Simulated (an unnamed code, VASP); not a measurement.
CsZn in VASP and in the unnamed code

Contents of INCAR:

```
PREC = Accurate ; ENCUT = 600
EDIFF = 1E-6 ; ISMEAR = 0
SIGMA = 0.1 ; LREAL = F
LASPH = T ; NELM = 60
ALGO = Fast ; ISIF = 3
LWAVE = F ; LCHARG = F
GGA = PE ; IBRION = 2
NSW = 100 ; EDIFFG = -0.01
```

Contents of KPOINTS:

```
regular mesh
0
Gamma
  12 12 12
```

The input POSCAR:

```
CsZn
1.0
    0.0000000000      4.2392665577      4.2392665577
    4.2392665577      0.0000000000      4.2392665577
    4.2392665577      4.2392665577      0.0000000000
Cs Zn
1 1
Direct
    0.0000000000      0.0000000000      0.0000000000
    0.2500000000      0.2500000000      0.2500000000
```

Input for the unnamed code:

```yaml
crystal:
  lattice:
    - [0.0, 4.2392665577, 4.2392665577]
    - [4.2392665577, 0.0, 4.2392665577]
    - [4.2392665577, 4.2392665577, 0.0]
  atoms:
    - { symbol: Cs, position: [0.0, 0.0, 0.0] }
    - { symbol: Zn, position: [0.25, 0.25, 0.25] }
basis:
  ecutwfc: 420
kpoints:
  mp_grid: { grid: [12, 12, 12] }
hamiltonian:
  xc: pbe
scf:
  occupations: { method: gaussian, width: 0.1 }
output:
  forces: true
  stress: true
  eigenvalues: true
relax:
  adjacent_minimum: "off"
  f_tol: 0.01
  max_steps: 80
  cell: { stress_tol: 0.05 }
```

Alike in both runs: task relaxation of cell and atoms; functional PBE; k mesh 12 × 12 × 12; occupations gaussian, width 0.1 eV; no spin polarisation.

|  | VASP | unnamed code |
| --- | --- | --- |
| version | VASP 6.6.1 | unnamed code |
| potentials or method | VASP PAW PBE potentials, release 64 (Cs_sv, Zn) | scalar-relativistic, plane waves, PAW |
| plane-wave cutoff (eV) | 600 | 420 |
| valence electrons in the cell | 21 | 21 |

```tsv
	VASP	unnamed code	unnamed code less VASP
gap on the k mesh at the Fermi level, each at its own relaxed structure (eV)	none	none	-
relaxed volume (Å³/atom)	80.33	79.59	-0.733
relaxed length of the cell vector where the two differ most in proportion (Å)	6.102	6.083	-0.0186
```

A gap of «none» marks a metal or a gap that the smearing closes.

Spin-orbit coupling is off throughout.

How long it took:

- unnamed code: 85 s of wall time on 1 thread of an Arm Neoverse V1, started by `dft run input.yaml --threads 1 --pin off --max-ram 2560MiB --backend cpu --events-out ev --progress --plain --runs-dir out`.

Each run was timed once on a host shared with other jobs, which can slow it. The unnamed code's time covers its whole relaxation, of 4 steps. The unnamed code was a development build.
